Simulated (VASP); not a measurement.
# HfSiO4 (I4_1/amd) in VASP: notebook

The runs below take HfSiO4 through relaxation of cell and atoms, single point, with revPBE+D3(BJ), PBE.

Everything below comes from runs of VASP 6.6.1. Logs are shortened: lines on timing, memory, paths and dates and some standing lists are left out, and cuts for length are marked.

## 1. The cell of the first run

The structure is tetragonal, space group I4_1/amd (No. 141). The conventional cell has a = 6.572 Å, b = 6.572 Å, c = 5.963 Å, α = 90.00°, β = 90.00°, γ = 90.00°. Within 2.8 Å of Hf (site symmetry -4m2) lie 8 O at 2.11 to 2.26 Å. Within 2.2 Å of Si (site symmetry -4m2) lie 4 O at 1.62 Å. Within 2.3 Å of O (site symmetry m) lie 1 Si at 1.62 Å and 2 Hf at 2.11 to 2.26 Å.

## 2. Relaxation of cell and atoms, revPBE+D3(BJ)

Input file INCAR:

```
SYSTEM = HfSiO4
PREC = Accurate ; ENCUT = 600
EDIFF = 1E-6 ; ISMEAR = -1
SIGMA = 0.05 ; LREAL = .False.
LASPH = .True. ; NELM = 80
ALGO = Normal ; ISIF = 3
LWAVE = .False. ; LCHARG = .False.
GGA = RE ; IVDW = 12
IBRION = 2 ; NSW = 60
EDIFFG = -0.01
```

Input file KPOINTS:

```
Automatic mesh
0
Gamma
  6 6 6
  0 0 0
```

Input file POSCAR:

```
HfSiO4
1.0
   -3.2862500000      3.2862500000      2.9816000000
    3.2862500000     -3.2862500000      2.9816000000
    3.2862500000      3.2862500000     -2.9816000000
Hf Si O
2 2 8
Direct
    0.0000000000      0.0000000000      0.0000000000
    0.7500000000      0.2500000000      0.5000000000
    0.5000000000      0.5000000000      0.0000000000
    0.2500000000      0.7500000000      0.5000000000
    0.6802000000      0.4957000000      0.8155000000
    0.2457000000      0.9302000000      0.3155000000
    0.6802000000      0.8647000000      0.1845000000
    0.6147000000      0.9302000000      0.6845000000
    0.0698000000      0.3853000000      0.3155000000
    0.5043000000      0.3198000000      0.1845000000
    0.0698000000      0.7543000000      0.6845000000
    0.1353000000      0.3198000000      0.8155000000
```

Potentials or basis: VASP PAW PBE potentials, release 64 (Hf_pv, Si, O).

Launch:

```console
> cat potpaw_PBE.64/Hf_pv/POTCAR potpaw_PBE.64/Si/POTCAR potpaw_PBE.64/O/POTCAR > POTCAR
> mpirun -np 1 vasp_std > vasp.out
```

OUTCAR:

```text
SYSTEM = HfSiO4
   PREC = Accurate
   ENCUT = 600
   EDIFF = 1E-6
   ISMEAR = -1
   LREAL = .False.
   LASPH = .True.
   NELM = 80
   ISIF = 3
   GGA = RE
   IVDW = 12
   IBRION = 2
   NSW = 60
   EDIFFG = -0.01
 IVDW          = 12

 ion  position               nearest neighbor table
   1  0.000  0.000  0.000-   6 2.11   8 2.11   9 2.11  11 2.11   7 2.26  10 2.26  12 2.26   5 2.26
                             3 2.98   3 2.98   2 3.61   2 3.61   2 3.61   2 3.61
   2  0.750  0.250  0.500-   5 2.11   7 2.11  10 2.11  12 2.11   9 2.26  11 2.26   8 2.26   6 2.26
                             4 2.98   4 2.98   1 3.61   1 3.61   1 3.61   1 3.61
   3  0.500  0.500  0.000-   5 1.62   7 1.62  10 1.62  12 1.62   1 2.98   1 2.98
   4  0.250  0.750  0.500-   6 1.62   8 1.62   9 1.62  11 1.62   2 2.98   2 2.98
   5  0.680  0.496  0.816-   3 1.62   2 2.11   1 2.26
   6  0.246  0.930  0.316-   4 1.62   1 2.11   2 2.26
   7  0.680  0.865  0.184-   3 1.62   2 2.11   1 2.26
   8  0.615  0.930  0.684-   4 1.62   1 2.11   2 2.26
   9  0.070  0.385  0.316-   4 1.62   1 2.11   2 2.26
  10  0.504  0.320  0.184-   3 1.62   2 2.11   1 2.26
  11  0.070  0.754  0.684-   4 1.62   1 2.11   2 2.26
  12  0.135  0.320  0.816-   3 1.62   2 2.11   1 2.26

  LATTYP: Found a body centered tetragonal cell.
 ALAT       =     6.5725000000
 C/A-ratio  =     0.9072955496

  Lattice vectors:

 A1 = (  -3.2862500000,   3.2862500000,   2.9816000000)
 A2 = (   3.2862500000,  -3.2862500000,   2.9816000000)
 A3 = (   3.2862500000,   3.2862500000,  -2.9816000000)

Analysis of symmetry for initial positions (statically):
=====================================================================
 Subroutine PRICEL returns:
 Original cell was already a primitive cell.

 Routine SETGRP: Setting up the symmetry group for a
 body centered tetragonal supercell.

 Subroutine GETGRP returns: Found 16 space group operations
 (whereof  8 operations were pure point group operations)
 out of a pool of 16 trial point group operations.

The static configuration has the point symmetry D_2d.
 The point group associated with its full space group is D_4h.

Analysis of symmetry for dynamics (positions and initial velocities):
=====================================================================
 Subroutine PRICEL returns:
 Original cell was already a primitive cell.

 Routine SETGRP: Setting up the symmetry group for a
 body centered tetragonal supercell.

 Subroutine GETGRP returns: Found 16 space group operations
 (whereof  8 operations were pure point group operations)
 out of a pool of 16 trial point group operations.

The dynamic configuration has the point symmetry D_2d.
 The point group associated with its full space group is D_4h.

 Subroutine INISYM returns: Found 16 space group operations
 (whereof  8 operations are pure point group operations),
 and found     1 'primitive' translations

----------------------------------------------------------------------------------------

                                     Primitive cell

  volume of cell :     128.7984

  direct lattice vectors                    reciprocal lattice vectors
    -3.286250000  3.286250000  2.981600000     0.000000000  0.152149106  0.167695197
     3.286250000 -3.286250000  2.981600000     0.152149106  0.000000000  0.167695197
     3.286250000  3.286250000 -2.981600000     0.152149106  0.152149106  0.000000000

  length of vectors
     5.521667926  5.521667926  5.521667926     0.226431070  0.226431070  0.215171329

  position of ions in fractional coordinates (direct lattice)
     0.000000000  0.000000000  0.000000000
     0.750000000  0.250000000  0.500000000
     0.500000000  0.500000000  0.000000000
     0.250000000  0.750000000  0.500000000
     0.680200000  0.495700000  0.815500000
     0.245700000  0.930200000  0.315500000
     0.680200000  0.864700000  0.184500000
     0.614700000  0.930200000  0.684500000
     0.069800000  0.385300000  0.315500000
     0.504300000  0.319800000  0.184500000
     0.069800000  0.754300000  0.684500000
     0.135300000  0.319800000  0.815500000

  ion indices of the primitive-cell ions
   primitive index   ion index
                 1           1
                 2           2
                 3           3
                 4           4
                 5           5
                 6           6
                 7           7
                 8           8
                 9           9
                10          10
                11          11
                12          12

----------------------------------------------------------------------------------------

 KPOINTS: Automatic mesh

Automatic generation of k-mesh.
 Grid dimensions read from file:
 generate k-points for:    6    6    6

 Generating k-lattice:

  Cartesian coordinates                     Fractional coordinates (reciprocal lattice)
     0.000000000  0.025358184  0.027949200     0.166666667  0.000000000  0.000000000
     0.025358184  0.000000000  0.027949200     0.000000000  0.166666667  0.000000000
     0.025358184  0.025358184  0.000000000     0.000000000  0.000000000  0.166666667

  Length of vectors
     0.037738512  0.037738512  0.035861888

  Shift w.r.t. Gamma in fractional coordinates (k-lattice)
     0.000000000  0.000000000  0.000000000

 Subroutine IBZKPT returns following result:
 ===========================================

 Found     30 irreducible k-points:

 Following reciprocal coordinates:
            Coordinates               Weight
  0.000000  0.000000  0.000000      1.000000
  0.166667  0.000000  0.000000      8.000000
  0.333333 -0.000000  0.000000      8.000000
  0.500000  0.000000  0.000000      4.000000
  0.166667  0.166667 -0.000000      8.000000
  0.333333  0.166667  0.000000     16.000000
[... 16 lines left out ...]
 -0.333333 -0.333333  0.166667      8.000000
 -0.166667 -0.333333  0.166667      8.000000
 [... further k-points ...]
   k-points           NKPTS =     30   k-points in BZ     NKDIM =     30   number of bands    NBANDS=     45
   number of dos      NEDOS =    301   number of ions     NIONS =     12
   total plane-waves  NPLWV = 110592
   dimension x,y,z NGX =    48 NGY =   48 NGZ =   48
   dimension x,y,z NGXF=    96 NGYF=   96 NGZF=   96
   ions per type =               2   2   8
   NGX,Y,Z   is equivalent  to a cutoff of  14.45, 14.45, 14.45 a.u.
   NGXF,Y,Z  is equivalent  to a cutoff of  28.90, 28.90, 28.90 a.u.
 SYSTEM =  HfSiO4
   PREC   = accura    normal or accurate (medium, high low for compatibility)
   ISTART =      0    job   : 0-new  1-cont  2-samecut
   ICHARG =      2    charge: 1-file 2-atom 10-const
   ISPIN  =      1    spin polarized calculation?
   LNONCOLLINEAR =      F non collinear calculations
   LSORBIT =      F    spin-orbit coupling
   LASPH  =      T    aspherical Exc in radial PAW
   ENCUT  =  600.0 eV  44.10 Ry    6.64 a.u.  11.03 11.03 11.03*2*pi/ulx,y,z
   NELM   =     80;   NELMIN=  2; NELMDL= -5     # of ELM steps
   EDIFF  = 0.1E-05   stopping-criterion for ELM
   LREAL  =      F    real-space projection
   EDIFFG = -.1E-01   stopping-criterion for IOM
   NSW    =     60    number of steps for IOM
   IBRION =      2    ionic relax: 0-MD 1-quasi-New 2-CG
   NFREE  =      1    steps in history (QN), initial steepest desc. (CG)
   ISIF   =      3    stress and relaxation
   ISYM   =      2    0-nonsym 1-usesym 2-fastsym
   POTIM  = 0.5000    time-step for ionic-motion
   TEBEG  =    0.0;   TEEND  =   0.0 temperature during run
   PSTRESS=    0.0 pullay stress
   NELECT =      76.0000    total number of electrons
   NUPDOWN=      -1.0000    fix difference up-down
   EMIN   =  10.00;   EMAX   =-10.00  energy-range for DOS
   EFERMI =   0.00;   METHOD = LEGACY
   ISMEAR =    -1;   SIGMA  =   0.05  broadening in eV -4-tet -1-fermi 0-gaus
   EFERMI_NEDOS =   21; number of points for ismear=-14 and -15
   IALGO  =     38    algorithm
   IMIX   =      4    mixing-type and parameters
     AMIX     =   0.40;   BMIX     =  1.00
     AMIX_MAG =   1.60;   BMIX_MAG =  1.00
  volume/ion in A,a.u.               =      10.73        72.43
  Fermi-wavevector in a.u.,A,eV,Ry     =   1.373122  2.594825 25.653301  1.885464
  Thomas-Fermi vector in A             =   2.498668
   LORBIT       =      0    0 simple, 1 ext, 2 COOP (PROOUT), +10 PAW based schemes
   GGA     = RE    functional components
   LHFCALC =     F    Hartree Fock is set to
   AEXX    =    0.0000 exact exchange contribution
   IVDW    =    12    specifies the selected vdW correction
   LEPSILON=     F    determine dielectric tensor
   LRPA    =     F    only Hartree local field effects (RPA)
 conjugate gradient relaxation of ions
 non-spin polarized calculation
  energy-cutoff  :      600.00
  volume of cell :      128.80
 maximum number of plane-waves:      4324
 NGX is ok and might be reduce to    48
   NGX = 23   NGY = 23   NGZ = 23

--------------------------------------- Ionic step        1  -------------------------------------------

 number of electron      76.0000006 magnetization

 Free energy of the ion-electron system (eV)
  ---------------------------------------------------
  ext. energy  EPLUGINS =         0.00000000
  ---------------------------------------------------
  free energy    TOTEN  =      -104.41699692 eV

  energy without entropy =     -104.41699692  energy(sigma->0) =     -104.41699692

------------------------ aborting loop because EDIFF is reached ----------------------------------------

 Edisp (eV)   -4.84957

 E8    (eV) :    -3.2176

  FORCE on cell =-STRESS in cart. coord.  units (eV):
  Direction    XX          YY          ZZ          XY          YZ          ZX
  --------------------------------------------------------------------------------------
  -------------------------------------------------------------------------------------
  Total       1.51456     1.51456     2.66602     0.00000     0.00000     0.00000
  in kB      18.84022    18.84022    33.16374     0.00000     0.00000     0.00000
  external pressure =       23.61 kB  Pullay stress =        0.00 kB
[... 331 lines left out ...]
  energy  without entropy=     -109.2906515827  energy(sigma->0) =     -109.29065158

--------------------------------------- Ionic step        8  -------------------------------------------

 number of electron      76.0000006 magnetization

 Free energy of the ion-electron system (eV)
  ---------------------------------------------------
  ext. energy  EPLUGINS =         0.00000000
  ---------------------------------------------------
  free energy    TOTEN  =      -104.47405955 eV

  energy without entropy =     -104.47405955  energy(sigma->0) =     -104.47405955

 E-fermi :   4.4744     XC(G=0): -10.8911

 val. band max:        3.3663378777   @ k =   0.0000   0.0000   0.0000
 cond. band min:       8.8325005130   @ k =   0.3333   0.3333   0.1667
 fundamental gap:      5.4661626353
 Fermi energy:         4.4743979005

 k-point     1 :       0.0000    0.0000    0.0000
  band No.  band energies     occupation
      1     -26.0110      2.00000
      2     -26.0110      2.00000
      3     -25.9361      2.00000
      4     -25.9241      2.00000
      5     -25.8366      2.00000
      6     -25.8366      2.00000
[... 1141 lines left out ...]
     44      10.6126      0.00000
     45      11.3077      0.00000

 [... further k-points ...]

------------------------ aborting loop because EDIFF is reached ----------------------------------------

 Edisp (eV)   -4.81660

 E8    (eV) :    -3.1956

  FORCE on cell =-STRESS in cart. coord.  units (eV):
  Direction    XX          YY          ZZ          XY          YZ          ZX
  --------------------------------------------------------------------------------------
  -------------------------------------------------------------------------------------
  Total      -0.01274    -0.01274    -0.04365     0.00000     0.00000     0.00000
  in kB      -0.15751    -0.15751    -0.53947     0.00000     0.00000     0.00000
  external pressure =       -0.28 kB  Pullay stress =        0.00 kB
[... 27 lines left out ...]
  FREE ENERGIE OF THE ION-ELECTRON SYSTEM (eV)
  ---------------------------------------------------
  free  energy   TOTEN  =      -109.2906625310 eV

  energy  without entropy=     -109.2906625310  energy(sigma->0) =     -109.29066253

 reached required accuracy - stopping structural energy minimisation
```

It took 8.9 min on 1 thread of Intel Xeon 6975P-C (Granite Rapids), shared host; peak memory 0.46 GiB.

What came out:

| Quantity | Value |
| --- | --- |
| Free energy | -109.2907 eV |
| Relaxed volume | 10.80 Å³/atom |
| Relaxed cell | a = 5.533 Å, b = 5.533 Å, c = 5.533 Å, α = 107.04°, β = 107.04°, γ = 114.44° |
| Space group after relaxing (to 0.1 Å) | I4_1/amd (No. 141) |
| Energy gained by relaxing | 2.0 meV/atom |
| Ionic steps | 8 |
| Pressure after relaxing | 0.0 GPa |
| Largest force after relaxing | 0.009 eV/Å |
| Band gap on the k mesh | 5.47 eV (least direct gap 5.83 eV) |
| Dispersion energy per atom | -0.401 eV |

Forces on the atoms (eV/Å):
```
Hf   0.000  0.000  0.000
Hf   0.000  0.000  0.000
Si   0.000  0.000  0.000
Si   0.000  0.000  0.000
O   -0.001  0.000 -0.009
O    0.000 -0.001 -0.009
O    0.001  0.000 -0.009
O    0.000  0.001 -0.009
O   -0.001  0.000  0.009
O    0.000  0.001  0.009
O    0.001  0.000  0.009
O    0.000 -0.001  0.009
```

The path:
| step | energy change (eV) | largest force (eV/Å) | pressure (GPa) | volume (Å³) |
| --- | --- | --- | --- | --- |
| 1 | 0.0000 | 0.5166 | 2.36 | 128.80 |
| 2 | 0.0784 | 0.9943 | -4.89 | 131.77 |
| 3 | -0.0237 | 0.0091 | -0.14 | 129.74 |
| 4 | -0.0237 | 0.0133 | -0.09 | 129.72 |
| 5 | -0.0240 | 0.0102 | 0.07 | 129.60 |
| 6 | -0.0241 | 0.0109 | 0.11 | 129.58 |
| 7 | -0.0241 | 0.0081 | -0.12 | 129.68 |
| 8 | -0.0241 | 0.0088 | -0.03 | 129.64 |

Final structure:
```cif
data_structure
_symmetry_space_group_name_H-M 'P 1'
_symmetry_Int_Tables_number 1
_cell_length_a 5.5328
_cell_length_b 5.5328
_cell_length_c 5.5328
_cell_angle_alpha 107.044
_cell_angle_beta 107.044
_cell_angle_gamma 114.442
_cell_volume 129.64
loop_
_atom_site_label
_atom_site_type_symbol
_atom_site_fract_x
_atom_site_fract_y
_atom_site_fract_z
_atom_site_occupancy
Hf1 Hf 0.00000 0.00000 0.00000 1
Hf2 Hf 0.75000 0.25000 0.50000 1
Si1 Si 0.50000 0.50000 0.00000 1
Si2 Si 0.25000 0.75000 0.50000 1
O1 O 0.68087 0.49527 0.81440 1
O2 O 0.24527 0.93087 0.31440 1
O3 O 0.68087 0.86647 0.18560 1
O4 O 0.61647 0.93087 0.68560 1
O5 O 0.06913 0.38353 0.31440 1
O6 O 0.50473 0.31913 0.18560 1
O7 O 0.06913 0.75473 0.68560 1
O8 O 0.13353 0.31913 0.81440 1
```

Levels at points of the mesh, in eV from the valence-band top:
```csv
k point,band 35,band 36,band 37,band 38,band 39,band 40,band 41,band 42
"(0.00, 0.00, 0.00)",-0.58,-0.58,-0.55,0.00,5.85,6.14,6.24,6.24
"(0.50, 0.00, 0.00)",-0.93,-0.82,-0.27,-0.19,5.74,5.87,6.57,6.76
"(0.50, 0.50, 0.00)",-0.92,-0.92,-0.60,-0.60,5.48,5.48,6.53,6.53
"(0.50, 0.50, 0.50)",-1.10,-1.10,-0.87,-0.87,6.32,6.32,6.61,6.61
```

Caveat: the PAW data sets were made with another functional, which shifts forces and pressure a little; spin-orbit coupling is left out, which moves the levels of the heavy elements.

## 3. Single point, PBE

This run uses another cell than the first one, of 11.07 Å³/atom.

Input file INCAR:

```
SYSTEM = HfSiO4
  PREC = Accurate
  ENCUT = 520
  EDIFF = 1E-7
  ISMEAR = -1
  SIGMA = 0.05
  LREAL = .FALSE.
  LASPH = .TRUE.
  NELM = 80
  ALGO = Normal
  ISIF = 2
  LWAVE = .FALSE.
  LCHARG = .FALSE.
  GGA = PE
  NBANDS = 50
```

Input file KPOINTS:

```
Automatic mesh
0
G
  5 5 5
  0 0 0
```

Input file POSCAR:

```
HfSiO4
1.0
   -3.3227118354      3.3227118354      3.0072213840
    3.3227118354     -3.3227118354      3.0072213840
    3.3227118354      3.3227118354     -3.0072213840
Hf Si O
2 2 8
Direct
    0.0000000000      0.0000000000      0.0000000000
    0.7500000000      0.2500000000      0.5000000000
    0.5000000000      0.5000000000      0.0000000000
    0.2500000000      0.7500000000      0.5000000000
    0.6810677698      0.4968715175      0.8158037477
    0.2468715175      0.9310677698      0.3158037477
    0.6810677698      0.8652640221      0.1841962523
    0.6152640221      0.9310677698      0.6841962523
    0.0689322302      0.3847359779      0.3158037477
    0.5031284825      0.3189322302      0.1841962523
    0.0689322302      0.7531284825      0.6841962523
    0.1347359779      0.3189322302      0.8158037477
```

Potentials or basis: VASP PAW PBE potentials, release 64 (Hf_pv, Si, O).

Launch:

```console
> cat potpaw_PBE.64/Hf_pv/POTCAR potpaw_PBE.64/Si/POTCAR potpaw_PBE.64/O/POTCAR > POTCAR
> mpirun -np 1 vasp_std > vasp.out
```

It took 4.5 min on 1 thread of Intel Xeon 8259CL, shared host; peak memory 0.31 GiB.

Results (log left out):

```
Free energy            : -108.6581 eV
Pressure               : -1.6 GPa
Largest force          : 0.184 eV/Å
Band gap on the k mesh : 5.26 eV (least direct gap 5.60 eV)
```

Forces in eV/Å, atoms in the order of the input:
```
Hf   0.000  0.000  0.000
Hf   0.000  0.000  0.000
Si   0.000  0.000  0.000
Si   0.000  0.000  0.000
O   -0.127  0.000  0.134
O    0.000 -0.127  0.134
O    0.127  0.000  0.134
O    0.000  0.127  0.134
O   -0.127  0.000 -0.134
O    0.000  0.127 -0.134
O    0.127  0.000 -0.134
O    0.000 -0.127 -0.134
```

Stress tensor (GPa, compression positive):
```
-1.71  0.00  0.00
 0.00 -1.71  0.00
 0.00  0.00 -1.39
```

Levels at points of the mesh, in eV from the valence-band top:
| k point | band 36 | band 37 | band 38 | band 39 | band 40 | band 41 |
| --- | --- | --- | --- | --- | --- | --- |
| (0.00, 0.00, 0.00) | -0.60 | -0.53 | 0.00 | 5.60 | 5.91 | 5.96 |

Caveat: spin-orbit coupling is left out, which moves the levels of the heavy elements.
